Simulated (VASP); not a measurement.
A run of VASP 6.6.1:

File INCAR:

```
SYSTEM = TaN
PREC = Accurate
ENCUT = 700
EDIFF = 1E-6
ISMEAR = 0
SIGMA = 0.1
LREAL = .FALSE.
LASPH = .TRUE.
NELM = 120
ALGO = Normal
ISIF = 2
LWAVE = .FALSE.
LCHARG = .TRUE.
GGA = PS
LELF = .TRUE.
LVHAR = .TRUE.
NBANDS = 36
GGA_COMPAT = .FALSE.
```

KPOINTS

```
Automatic mesh
0
G
  9 9 10
  0 0 0
```

File POSCAR:

```
TaN
1.0
    5.1849992558      0.0000000000      0.0000000000
   -2.5924996279      4.4903410741      0.0000000000
    0.0000000000      0.0000000000      2.9080000000
Ta N
3 3
Direct
    0.0000000000      0.0000000000      0.0000000000
    0.3333333333      0.6666666667      0.5000000000
    0.6716774219      0.3433548438      0.5000000000
    0.5000000000      0.0000000000      0.0000000000
    0.5000000000      0.5000000000      0.0000000000
    0.0000000000      0.5000000000      0.0000000000
```

Potentials or basis: VASP PAW PBE potentials, release 64 (Ta_sv_GW, N).

Run with:

```console
$ cat potpaw_PBE.64/Ta_sv_GW/POTCAR potpaw_PBE.64/N/POTCAR > POTCAR
$ mpirun -np 1 vasp_std > vasp.out
```

Hardware: 1 thread of AMD EPYC 9R45 96-Core Processor (Zen 5) (shared host).

**Question.** How long does it take, and how much memory?

**Answer.** Wall time 7.4 min on 1 thread of AMD EPYC 9R45 96-Core Processor (Zen 5), with other jobs on the host, peak memory 0.55 GiB. Counts: scf iterations 20, k points 150.
